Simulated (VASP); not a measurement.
# W (Fm-3m) in VASP: relaxation of cell and atoms with PBE

Aim: the relaxation of cell and atoms of W with PBE.

All numbers are computed with VASP 6.6.1; they aren't measurements. Logs are shortened: lines on timing, memory, paths and dates and some standing lists are left out, and cuts for length are marked.

## (1) The cell of the first run

The structure is cubic, space group Fm-3m (No. 225). Conventional cell: a = 3.944 Å, b = 3.944 Å, c = 3.944 Å, α = 90.00°, β = 90.00°, γ = 90.00°. Within 3.7 Å of W (site symmetry m-3m) lie 12 W at 2.79 Å.

This isn't the form of W at room conditions, which is bcc.

## (2) Relaxation of cell and atoms, PBE

INCAR

```
SYSTEM = W
ALGO     = Normal         ! electronic algorithm
EDIFF    = 1E-7           ! SCF threshold, eV
EDIFFG   = -0.005         ! ionic threshold
ENCUT    = 500            ! plane-wave cutoff, eV
GGA      = PE             ! functional
GGA_COMPAT= .False.      
IBRION   = 2              ! ionic algorithm
ISIF     = 3              ! what is computed and relaxed
ISMEAR   = -1             ! smearing method
LASPH    = .True.         ! aspherical terms in the spheres
LCHARG   = .False.        ! write CHGCAR
LREAL    = .False.        ! projectors in reciprocal space
LWAVE    = .False.        ! write WAVECAR
NELM     = 120            ! most SCF steps
NELMIN   = 4            
NSW      = 100            ! ionic steps
PREC     = Accurate       ! precision mode
SIGMA    = 0.05           ! smearing width, eV
```

KPOINTS

```
k-points
0
Gamma
  16 16 16
  0 0 0
```

POSCAR

```
W
1.0
    0.0000000000      1.9721583997      1.9721583997
    1.9721583997      0.0000000000      1.9721583997
    1.9721583997      1.9721583997      0.0000000000
W
1
Direct
    0.0000000000      0.0000000000      0.0000000000
```

Potentials or basis: VASP PAW PBE potentials, release 64 (W_sv).

Command:

```sh
$ cat potpaw_PBE.64/W_sv/POTCAR > POTCAR
$ mpirun -np 1 vasp_std > vasp.out
```

OUTCAR:

```text
SYSTEM = W
   EDIFF = 1E-7
   EDIFFG = -0.005
   ENCUT = 500
   GGA = PE
   IBRION = 2
   ISIF = 3
   ISMEAR = -1
   LASPH = .True.
   LREAL = .False.
   NELM = 120
   NELMIN = 4
   NSW = 100
   PREC = Accurate

 ion  position               nearest neighbor table
   1  0.000  0.000  0.000-

  LATTYP: Found a face centered cubic cell.
 ALAT       =     3.9443167994

  Lattice vectors:

 A1 = (   0.0000000000,   1.9721583997,   1.9721583997)
 A2 = (   1.9721583997,   0.0000000000,   1.9721583997)
 A3 = (   1.9721583997,   1.9721583997,   0.0000000000)

Analysis of symmetry for initial positions (statically):
=====================================================================
 Subroutine PRICEL returns:
 Original cell was already a primitive cell.

 Routine SETGRP: Setting up the symmetry group for a
 face centered cubic supercell.

 Subroutine GETGRP returns: Found 48 space group operations
 (whereof 48 operations were pure point group operations)
 out of a pool of 48 trial point group operations.

The static configuration has the point symmetry O_h .

Analysis of symmetry for dynamics (positions and initial velocities):
=====================================================================
 Subroutine PRICEL returns:
 Original cell was already a primitive cell.

 Routine SETGRP: Setting up the symmetry group for a
 face centered cubic supercell.

 Subroutine GETGRP returns: Found 48 space group operations
 (whereof 48 operations were pure point group operations)
 out of a pool of 48 trial point group operations.

The dynamic configuration has the point symmetry O_h .

 Subroutine INISYM returns: Found 48 space group operations
 (whereof 48 operations are pure point group operations),
 and found     1 'primitive' translations

----------------------------------------------------------------------------------------

                                     Primitive cell

  volume of cell :      15.3411

  direct lattice vectors                    reciprocal lattice vectors
     0.000000000  1.972158400  1.972158400    -0.253529331  0.253529331  0.253529331
     1.972158400  0.000000000  1.972158400     0.253529331 -0.253529331  0.253529331
     1.972158400  1.972158400  0.000000000     0.253529331  0.253529331 -0.253529331

  length of vectors
     2.789053156  2.789053156  2.789053156     0.439125683  0.439125683  0.439125683

  position of ions in fractional coordinates (direct lattice)
     0.000000000  0.000000000  0.000000000

  ion indices of the primitive-cell ions
   primitive index   ion index
                 1           1

----------------------------------------------------------------------------------------

 KPOINTS: k-points

Automatic generation of k-mesh.
 Grid dimensions read from file:
 generate k-points for:   16   16   16

 Generating k-lattice:

  Cartesian coordinates                     Fractional coordinates (reciprocal lattice)
    -0.015845583  0.015845583  0.015845583     0.062500000  0.000000000  0.000000000
     0.015845583 -0.015845583  0.015845583     0.000000000  0.062500000  0.000000000
     0.015845583  0.015845583 -0.015845583     0.000000000  0.000000000  0.062500000

  Length of vectors
     0.027445355  0.027445355  0.027445355

  Shift w.r.t. Gamma in fractional coordinates (k-lattice)
     0.000000000  0.000000000  0.000000000

 Subroutine IBZKPT returns following result:
 ===========================================

 Found    145 irreducible k-points:

 Following reciprocal coordinates:
            Coordinates               Weight
  0.000000  0.000000  0.000000      1.000000
  0.062500  0.000000  0.000000      8.000000
  0.125000  0.000000  0.000000      8.000000
  0.187500  0.000000  0.000000      8.000000
  0.250000  0.000000  0.000000      8.000000
  0.312500  0.000000  0.000000      8.000000
[... 16 lines left out ...]
 -0.125000  0.062500  0.000000     24.000000
 -0.062500  0.062500  0.000000     12.000000
 [... further k-points ...]
   k-points           NKPTS =    145   k-points in BZ     NKDIM =    145   number of bands    NBANDS=     11
   number of dos      NEDOS =    301   number of ions     NIONS =      1
   total plane-waves  NPLWV =   8000
   dimension x,y,z NGX =    20 NGY =   20 NGZ =   20
   dimension x,y,z NGXF=    40 NGYF=   40 NGZF=   40
   ions per type =               1
   NGX,Y,Z   is equivalent  to a cutoff of  11.92, 11.92, 11.92 a.u.
   NGXF,Y,Z  is equivalent  to a cutoff of  23.84, 23.84, 23.84 a.u.
 SYSTEM =  W
   PREC   = accura    normal or accurate (medium, high low for compatibility)
   ISTART =      0    job   : 0-new  1-cont  2-samecut
   ICHARG =      2    charge: 1-file 2-atom 10-const
   ISPIN  =      1    spin polarized calculation?
   LNONCOLLINEAR =      F non collinear calculations
   LSORBIT =      F    spin-orbit coupling
   LASPH  =      T    aspherical Exc in radial PAW
   ENCUT  =  500.0 eV  36.75 Ry    6.06 a.u.   5.09  5.09  5.09*2*pi/ulx,y,z
   NELM   =    120;   NELMIN=  4; NELMDL= -5     # of ELM steps
   EDIFF  = 0.1E-06   stopping-criterion for ELM
   LREAL  =      F    real-space projection
   EDIFFG = -.5E-02   stopping-criterion for IOM
   NSW    =    100    number of steps for IOM
   IBRION =      2    ionic relax: 0-MD 1-quasi-New 2-CG
   NFREE  =      1    steps in history (QN), initial steepest desc. (CG)
   ISIF   =      3    stress and relaxation
   ISYM   =      2    0-nonsym 1-usesym 2-fastsym
   POTIM  = 0.5000    time-step for ionic-motion
   TEBEG  =    0.0;   TEEND  =   0.0 temperature during run
   PSTRESS=    0.0 pullay stress
   NELECT =      14.0000    total number of electrons
   NUPDOWN=      -1.0000    fix difference up-down
   EMIN   =  10.00;   EMAX   =-10.00  energy-range for DOS
   EFERMI =   0.00;   METHOD = LEGACY
   ISMEAR =    -1;   SIGMA  =   0.05  broadening in eV -4-tet -1-fermi 0-gaus
   EFERMI_NEDOS =   21; number of points for ismear=-14 and -15
   IALGO  =     38    algorithm
   IMIX   =      4    mixing-type and parameters
     AMIX     =   0.40;   BMIX     =  1.00
     AMIX_MAG =   1.60;   BMIX_MAG =  1.00
  volume/ion in A,a.u.               =      15.34       103.53
  Fermi-wavevector in a.u.,A,eV,Ry     =   1.587934  3.000760 34.307548  2.521534
  Thomas-Fermi vector in A             =   2.687015
   LORBIT       =      0    0 simple, 1 ext, 2 COOP (PROOUT), +10 PAW based schemes
   GGA     = PE    functional components
   LHFCALC =     F    Hartree Fock is set to
   AEXX    =    0.0000 exact exchange contribution
   IVDW    =     0    specifies the selected vdW correction
   LEPSILON=     F    determine dielectric tensor
   LRPA    =     F    only Hartree local field effects (RPA)
 conjugate gradient relaxation of ions
 non-spin polarized calculation
  energy-cutoff  :      500.00
  volume of cell :       15.34
 maximum number of plane-waves:       399
   NGX = 11   NGY = 11   NGZ = 11

--------------------------------------- Ionic step        1  -------------------------------------------

 number of electron      13.9999996 magnetization

 Free energy of the ion-electron system (eV)
  ---------------------------------------------------
  ext. energy  EPLUGINS =         0.00000000
  ---------------------------------------------------
  free energy    TOTEN  =       -12.39718197 eV

  energy without entropy =      -12.38779307  energy(sigma->0) =      -12.39248752

------------------------ aborting loop because EDIFF is reached ----------------------------------------

  FORCE on cell =-STRESS in cart. coord.  units (eV):
  Direction    XX          YY          ZZ          XY          YZ          ZX
  --------------------------------------------------------------------------------------
  -------------------------------------------------------------------------------------
  Total        2.2352354      2.2352354      2.2352354      0.0000000     -0.0000000      0.0000000
  in kB      233.4417166    233.4417166    233.4417166      0.0000000     -0.0000000      0.0000000
  external PRESSURE =     233.4417166 kB  Pullay stress =       0.0000000 kB
[... 20 lines left out ...]
  energy  without entropy=      -12.3877930723  energy(sigma->0) =      -12.39248752

--------------------------------------- Ionic step        2  -------------------------------------------

 number of electron      13.9999992 magnetization

 E-fermi :   7.5100     XC(G=0): -12.1483

 val. band max:        7.5097821250   @ k =   0.1875   0.1250   0.0625
 cond. band min:       7.5131602113   @ k =   0.5000   0.3750   0.0625
 fundamental gap:      0.0033780863
 Fermi energy:         7.5100050489

 k-point     1 :       0.0000    0.0000    0.0000
  band No.  band energies     occupation
      1     -66.6807      2.00000
      2     -30.5079      2.00000
      3     -30.5079      2.00000
      4     -30.5079      2.00000
      5      -0.2228      2.00000
      6       7.1412      1.99875
      7       7.1412      1.99875
      8       7.1412      1.99875
      9       9.3322      0.00000
     10       9.3322      0.00000
     11      19.8945      0.00000
[... 385 lines left out ...]
  FREE ENERGIE OF THE ION-ELECTRON SYSTEM (eV)
  ---------------------------------------------------
  free  energy   TOTEN  =       -12.4736751643 eV

  energy  without entropy=      -12.4626951323  energy(sigma->0) =      -12.46818515

[... ionic steps 4 to 15 ...]

--------------------------------------- Ionic step       16  -------------------------------------------

 number of electron      14.0000005 magnetization

------------------------ aborting loop because EDIFF is reached ----------------------------------------

  FORCE on cell =-STRESS in cart. coord.  units (eV):
  Direction    XX          YY          ZZ          XY          YZ          ZX
  --------------------------------------------------------------------------------------
  -------------------------------------------------------------------------------------
  Total        0.0069683      0.0069683      0.0069683     -0.0000000      0.0000000      0.0000000
  in kB        0.6780943      0.6780943      0.6780943     -0.0000000      0.0000000      0.0000000
  external PRESSURE =       0.6780943 kB  Pullay stress =       0.0000000 kB
[... 55 lines left out ...]
  energy  without entropy=      -12.4636455958  energy(sigma->0) =      -12.46904561

--------------------------------------- Ionic step       18  -------------------------------------------

 number of electron      14.0000005 magnetization

 Free energy of the ion-electron system (eV)
  ---------------------------------------------------
  ext. energy  EPLUGINS =         0.00000000
  ---------------------------------------------------
  free energy    TOTEN  =       -12.47444645 eV

  energy without entropy =      -12.46365164  energy(sigma->0) =      -12.46904905

 E-fermi :  10.4505     XC(G=0): -13.4155

 val. band max:       10.4345151806   @ k =   0.1250   0.1250   0.0000
 cond. band min:      10.4511876188   @ k =   0.1875   0.1250   0.0625
 fundamental gap:      0.0166724382
 Fermi energy:        10.4504771279

 k-point     1 :       0.0000    0.0000    0.0000
  band No.  band energies     occupation
      1     -63.2327      2.00000
      2     -26.8684      2.00000
      3     -26.8684      2.00000
      4     -26.8684      2.00000
      5       1.4669      2.00000
      6       9.8909      1.99997
      7       9.8909      1.99997
      8       9.8909      1.99997
      9      13.0014      0.00000
     10      13.0014      0.00000
     11      23.2235      0.00000
[... 350 lines left out ...]
  FREE ENERGIE OF THE ION-ELECTRON SYSTEM (eV)
  ---------------------------------------------------
  free  energy   TOTEN  =       -12.4744464514 eV

  energy  without entropy=      -12.4636516437  energy(sigma->0) =      -12.46904905

 reached required accuracy - stopping structural energy minimisation
```

It took 2.5 min on 1 thread of Intel Xeon 8481C, shared host; peak memory 0.15 GiB.

What came out:

```
Free energy                           : -12.4744 eV
Relaxed volume                        : 16.47 Å³/atom
Relaxed cell                          : a = 2.856 Å, b = 2.856 Å, c = 2.856 Å, α = 60.00°, β = 60.00°, γ = 60.00°
Space group after relaxing (to 0.1 Å) : Fm-3m (No. 225)
Pressure after relaxing               : 0.0 GPa
Band gap on the k mesh                : zero (bands 7 and 8 overlap by 3.58 eV)
```

Final structure:
```
CELL_PARAMETERS angstrom
0.00000 2.01933 2.01933
2.01933 0.00000 2.01933
2.01933 2.01933 0.00000
ATOMIC_POSITIONS crystal
W 0.00000 0.00000 0.00000
```

Caveat: spin-orbit coupling is left out, which moves the levels of the heavy elements.
